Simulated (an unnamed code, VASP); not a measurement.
## One calculation of KBr, two programs

INCAR

```
SYSTEM = KBr
PREC = Accurate ; ENCUT = 500
EDIFF = 1E-6 ; ISMEAR = 0
SIGMA = 0.02 ; LREAL = .FALSE.
LASPH = .TRUE. ; NELM = 120
ALGO = Normal ; ISIF = 2
LWAVE = .FALSE. ; LCHARG = .TRUE.
GGA = PE ; LELF = .TRUE.
LVHAR = .TRUE. ; NBANDS = 15
GGA_COMPAT = .FALSE.
```

Contents of KPOINTS:

```
Automatic mesh
0
G
  6 6 6
  0 0 0
```

Contents of POSCAR:

```
KBr
1.0
    0.0000000000      3.3460306109      3.3460306109
    3.3460306109      0.0000000000      3.3460306109
    3.3460306109      3.3460306109      0.0000000000
K Br
1 1
Direct
    0.0000000000      0.0000000000      0.0000000000
    0.5000000000      0.5000000000      0.5000000000
```

Input for the unnamed code:

```yaml
crystal:
  lattice:
    - [0.0, 3.3460306109, 3.3460306109]
    - [3.3460306109, 0.0, 3.3460306109]
    - [3.3460306109, 3.3460306109, 0.0]
  atoms:
    - { symbol: K, position: [0.0, 0.0, 0.0] }
    - { symbol: Br, position: [0.5, 0.5, 0.5] }
basis:
  ecutwfc: 420
kpoints:
  mp_grid: { grid: [6, 6, 6] }
  band_path: { path: [VBM, CBM], npoints: 2 }
hamiltonian:
  xc: pbe
scf:
  occupations: { method: gaussian, width: 0.02 }
output:
  forces: true
  stress: true
  eigenvalues: true
checkpoint:
  read: start.run
  write: ck
  compress: false
  write_wavefunctions: false
  write_every: 100000
```

Alike in both runs: task single point; functional PBE; k mesh 6 × 6 × 6; occupations gaussian, width 0.02 eV; no spin polarisation.

|  | VASP | unnamed code |
| --- | --- | --- |
| version | VASP 6.6.1 | unnamed code |
| potentials or method | VASP PAW PBE potentials, release 64 (K_sv, Br), cutoff 500 eV | scalar-relativistic, plane waves, PAW |
| valence electrons in the cell | 16 | 16 |

```tsv
	VASP	unnamed code	unnamed code less VASP
gap on the k mesh at the Fermi level (eV)	4.33	4.33	+0.001
least direct gap on the mesh (eV)	4.33	4.33	+0.001
pressure (GPa)	0.1	0.1	-0.03
```

The functional is the same, so the differences come from potentials, cutoffs and numerics.

Run times:

- unnamed code: 2.3 s of wall time on 1 thread of an Arm Neoverse V2, started by `dft run input.yaml --threads 1 --pin off --max-ram 2560MiB --backend cpu --events-out ev --progress --plain --runs-dir out`.

Each run was timed once on a shared host, so it is rough. A time includes anything else that the run computed. The unnamed code was a development build.
